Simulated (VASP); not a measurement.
The system is In.

```
In
1.0
    -1.62547    1.62547    2.47370
     1.62547   -1.62547    2.47370
     1.62547    1.62547   -2.47370
In
1
Direct
  0.00000 0.00000 0.00000
```

```yaml
Program: VASP 6.6.1
Task: relaxation of cell and atoms
Functional: PBEsol
Potentials_or_basis: VASP PAW PBE potentials, release 64 (In_d)
Cutoff: 500 eV
k_mesh: 9 × 9 × 9
Occupations: fermi-dirac, width 0.02 eV
Spin: no spin polarisation
```

At the start: pressure -0.8 GPa; volume 26.14 Å³/atom.

Question: Where does the relaxation end?

Answer: Over 28 steps the energy falls by 4.4 meV/atom and the volume is 25.53 Å³/atom (-2.3 %); space group I4/mmm (No. 139, to 0.1 Å) before and after.

Step by step:
```csv
step,energy change (eV),largest force (eV/Å),pressure (GPa),volume (Å³)
1,0.0000,0.0000,-0.83,26.14
2,-0.0014,0.0000,-0.03,25.64
3,-0.0014,0.0000,-0.02,25.62
4,-0.0015,0.0000,-0.02,25.60
5,-0.0018,0.0000,-0.04,25.53
6,-0.0023,0.0000,-0.02,25.39
7,-0.0038,0.0000,0.70,25.11
8,0.0054,0.0000,2.19,24.49
9,0.1017,0.0000,7.33,23.12
10,0.0053,0.0000,2.27,24.45
11,0.0280,0.0000,4.34,23.81
12,0.0051,0.0000,2.34,24.40
13,0.0056,0.0000,2.65,24.29
14,0.0052,0.0000,2.48,24.36
15,0.0052,0.0000,2.48,24.36
16,0.0051,0.0000,2.50,24.35
17,0.0051,0.0000,2.50,24.35
18,0.0051,0.0000,2.53,24.34
19,0.0051,0.0000,2.53,24.34
20,0.0050,0.0000,2.51,24.35
21,0.0049,0.0000,2.50,24.35
22,0.0046,0.0000,2.46,24.37
23,0.0041,0.0000,2.38,24.40
24,0.0032,0.0000,2.24,24.46
25,0.0015,0.0000,1.95,24.59
26,-0.0013,0.0000,1.39,24.84
27,-0.0042,0.0000,0.36,25.34
28,-0.0044,0.0000,0.03,25.53
```

Final structure:
```cif
data_structure
_symmetry_space_group_name_H-M 'P 1'
_symmetry_Int_Tables_number 1
_cell_length_a 3.4631
_cell_length_b 3.4631
_cell_length_c 3.4631
_cell_angle_alpha 127.211
_cell_angle_beta 127.211
_cell_angle_gamma 77.907
_cell_volume 25.53
loop_
_atom_site_label
_atom_site_type_symbol
_atom_site_fract_x
_atom_site_fract_y
_atom_site_fract_z
_atom_site_occupancy
In1 In 0.00000 0.00000 0.00000 1
```

Caveat: the PAW data sets were made with another functional, which shifts forces and pressure a little.

Timing: the PBEsol cell relaxation behind this needed 3.7 min on one MPI rank of Intel Xeon 8481C. The command was `mpirun -np 1 vasp_std > vasp.out`. The host was shared with other jobs, which can slow a run.
